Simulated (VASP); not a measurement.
A run of VASP 6.6.1 is set up as follows.

INCAR

```
SYSTEM = Ti16Si32H
PREC = Accurate ; ENCUT = 520
EDIFF = 1E-6 ; ISMEAR = 1
SIGMA = 0.1 ; LREAL = Auto
LASPH = .TRUE. ; NELM = 60
ALGO = Normal ; ISIF = 2
LWAVE = .FALSE. ; LCHARG = .FALSE.
GGA = PE ; NBANDS = 190
LUSENCCL = .FALSE.
```

The input KPOINTS:

```
Automatic mesh
0
G
  2 2 2
  0 0 0
```

The input POSCAR:

```
Ti16Si32H
1.0
    4.8081252000      8.2721766700      0.0000000000
    4.8081252000     -8.2721766700      0.0000000000
   -4.8081252000      0.0000000000     -8.5559772600
Ti Si H
16 32 1
Direct
    0.2501183799      0.2506593499     -0.0000725808
    0.3749112298      0.1244874196      0.2498681255
    0.2505397502      0.2517205761      0.5005748461
    0.3754194964      0.1257421645      0.7501859583
    0.2496390736      0.7504865731     -0.0005718809
    0.3766834856      0.6264095351      0.2509170998
    0.2482916376      0.7497340228      0.4972988907
    0.3757985620      0.6259569040      0.7502532797
    0.7489044634      0.2492554393     -0.0017414726
    0.8750820239      0.1259506589      0.2499251617
    0.7495629925      0.2498137530      0.4992911821
    0.8785394017      0.1278886059      0.7523587083
    0.7498207644      0.7504918091     -0.0006787068
    0.8758086886      0.6258209185      0.2494916636
    0.7504144440      0.7505665201      0.4999398514
    0.8755455816      0.6258075644      0.7494114121
    0.4177971567      0.0826665000     -0.0002670648
    0.0833507148      0.4202436647      0.0012436919
    0.0397042639      0.4537964837      0.2485753451
    0.2076070921      0.2929448488      0.2495873861
    0.4187641358      0.0890366518      0.5024625323
    0.0826826942      0.4185288820      0.5005389647
    0.0430026038      0.4582029963      0.7497082805
    0.2093888444      0.2949276364      0.7512116740
    0.4185133933      0.5838918728      0.0003207115
    0.0819685019      0.9183371236     -0.0010701291
    0.0409146012      0.9606506397      0.2499970412
    0.1925999550      0.7977426158      0.2428017206
    0.4181013398      0.5805966604      0.5008209898
    0.0818452476      0.9190580244      0.5004337751
    0.0434872912      0.9582127984      0.7502546822
    0.2082532846      0.7938613045      0.7502216059
    0.9179738991      0.0829947545      0.0002341053
    0.5819831957      0.4182372974     -0.0004435496
    0.5434153328      0.4572780284      0.2497761430
    0.7074155595      0.2936215683      0.2494920142
    0.9223233560      0.0850703237      0.5010424724
    0.5825088868      0.4188399936      0.4998556997
    0.5432874792      0.4583089992      0.7502251122
    0.7076015483      0.2920021073      0.7488816070
    0.9127864006      0.5775249439     -0.0043026061
    0.5830986969      0.9188026006     -0.0017024356
    0.5453199704      0.9598742210      0.2471271178
    0.7082195483      0.7933802053      0.2497575595
    0.9173808925      0.5824571946      0.4994049037
    0.5987011007      0.9244894763      0.5023167862
    0.5433464195      0.9572575504      0.7470957210
    0.7085048868      0.7939793669      0.7504262581
    0.3616911203      0.7961044728      0.3715479721
```

Potentials or basis: VASP PAW PBE potentials, release 64 (Ti_sv, Si, H).

The run is started by

```sh
$ cat potpaw_PBE.64/Ti_sv/POTCAR potpaw_PBE.64/Si/POTCAR potpaw_PBE.64/H/POTCAR > POTCAR
$ mpirun -np 1 vasp_std > vasp.out
```

Question: Predict the largest force.

Answer: 0.024 eV/Å.

Question: What does it give for the pressure?

Answer: 0.3 GPa.

Question: Estimate the band gap on the k mesh.

Answer: Zero (an odd number of electrons rules out a gap without spin polarisation).

Stress tensor (GPa, compression positive):
```
 0.74  0.14 -0.12
 0.14  1.02 -0.07
-0.12 -0.07 -0.86
```

Caveat: the k points lie up to 0.42 Å⁻¹ apart, too coarse for converged energies and pressures of a metal; an odd number of electrons without spin polarisation forces a metal; a magnetic or distorted state may lie lower.

Run time: the PBE single point behind this (49 atoms in its input) took 4.3 min of wall time on one NVIDIA H100 GPU, with one MPI rank of AMD EPYC 7R13 (Zen 3). The host and GPU were shared with other jobs, which can slow a run.
